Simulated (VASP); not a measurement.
A run of VASP 6.6.1 is set up as follows.

The input INCAR:

```
PREC = Accurate
ENCUT = 600
EDIFF = 1E-6
ISMEAR = -1
SIGMA = 0.02
LREAL = False
LASPH = True
NELM = 120
ALGO = Normal
ISIF = 2
LWAVE = False
LCHARG = False
GGA = PE
NBANDS = 21
GGA_COMPAT = False
```

The input KPOINTS:

```
Automatic mesh
0
Gamma
  6 6 6
```

Contents of POSCAR:

```
MgGeSb2
1.0
    2.2592445175      1.3043754304      7.4456206512
   -2.2592445175      1.3043754304      7.4456206512
    0.0000000000     -2.6087508607      7.4456206512
Mg Ge Sb
1 1 2
Direct
    1.0052006869      0.0052006869      0.0052006869
    0.4939006167      0.4939006167      0.4939006167
    0.3762122640      0.3762122640      0.3762122640
    0.8746864324      0.8746864324      0.8746864324
```

Potentials or basis: VASP PAW PBE potentials, release 64 (Mg, Ge_d, Sb).

Launch:

```console
$ cat potpaw_PBE.64/Mg/POTCAR potpaw_PBE.64/Ge_d/POTCAR potpaw_PBE.64/Sb/POTCAR > POTCAR
$ mpirun -np 1 vasp_std > vasp.out
```

(1) What does it give for the band gap on the k mesh?

(2) What does it give for the largest force?

## Answers

(1) zero (bands 13 and 14 overlap by 0.58 eV).

(2) 0.015 eV/Å.

Caveat: spin-orbit coupling is left out, which moves the levels of the heavy elements.

The PBE single point behind this (4 atoms in its input) took 7.3 min of wall time on one MPI rank of Intel Xeon 8259CL. The host was shared with other jobs, which can slow a run.
